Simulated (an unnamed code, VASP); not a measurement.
# Two plane-wave programs on ZrO2

INCAR

```
SYSTEM = ZrO2
PREC     = Accurate       ! precision mode
ENCUT    = 600            ! plane-wave cutoff, eV
EDIFF    = 1E-6           ! SCF threshold, eV
ISMEAR   = 0              ! smearing method
SIGMA    = 0.05           ! smearing width, eV
LREAL    = .False.        ! projectors in reciprocal space
LASPH    = .True.         ! aspherical terms in the spheres
NELM     = 200            ! most SCF steps
ALGO     = Normal         ! electronic algorithm
ISIF     = 2              ! what is computed and relaxed
LWAVE    = .False.        ! write WAVECAR
LCHARG   = .False.        ! write CHGCAR
MAGMOM   = 0 0 0 0 0 0 0 0 0 ! initial moments
LORBIT   = 11             ! projections on sites
LSORBIT  = .True.         ! spin-orbit coupling
GGA_COMPAT= .False.      
LORBMOM  = .True.       
LMAXMIX  = 4              ! l up to which the mixer works
GGA      = PE             ! functional
NBANDS   = 37             ! bands
```

KPOINTS

```
regular mesh
0
Gamma
  8 8 8
  0 0 0
```

Contents of POSCAR:

```
ZrO2
1.0
    0.0000000000      2.6110500000      2.4969750000
    2.6110500000      0.0000000000      2.4969750000
    2.6110500000      2.6110500000      0.0000000000
Zr O
1 2
Direct
    0.0000000000      0.0000000000      0.0000000000
    0.2500000000      0.2500000000      0.2500000000
    0.7500000000      0.7500000000      0.7500000000
```

Input for the unnamed code:

```yaml
crystal:
  lattice:
    - [0.0, 2.61105, 2.496975]
    - [2.61105, 0.0, 2.496975]
    - [2.61105, 2.61105, 0.0]
  atoms:
    - { symbol: Zr, position: [0.0, 0.0, 0.0] }
    - { symbol: O, position: [0.25, 0.25, 0.25] }
    - { symbol: O, position: [0.75, 0.75, 0.75] }
basis:
  ecutwfc: 420
kpoints:
  mp_grid: { grid: [8, 8, 8] }
hamiltonian:
  xc: pbe
  pseudopotentials: { kind: paw_fr }
scf:
  occupations: { method: gaussian, width: 0.05 }
output:
  forces: true
  eigenvalues: true
  stress: true
magnetization:
  noncollinear: true
  spin_orbit: true
```

Alike in both runs: task single point; functional PBE; k mesh 8 × 8 × 8; occupations gaussian, width 0.05 eV; non-collinear spin, spin-orbit coupling.

|  | VASP | unnamed code |
| --- | --- | --- |
| version | VASP 6.6.1 | unnamed code |
| potentials or method | VASP PAW PBE potentials, release 64 (Zr_sv, O), cutoff 600 eV | scalar-relativistic, plane waves, PAW |
| valence electrons in the cell | 24 | 24 |

The unnamed code gave:

| Property | Result |
| --- | --- |
| pressure (GPa) | -3.8 |
| traceless stress, the component that is largest in VASP (GPa) | 12.39 |

**Question.** Which values does VASP return?

**Answer.** Pressure (GPa): -3.7; traceless stress, the component that is largest in VASP (GPa): 12.38.

How long it took:

- unnamed code: 17 s of wall time on 1 thread of an Intel Xeon at 2.7 GHz, started by `dft run input.yaml --threads 1 --pin off --max-ram 2560MiB --backend cpu --events-out ev --progress --plain --runs-dir out`.

Each run was timed once on a host shared with other jobs, which can slow it. A time includes anything else that the run computed. The unnamed code was a development build. These times show the scale of the cost.
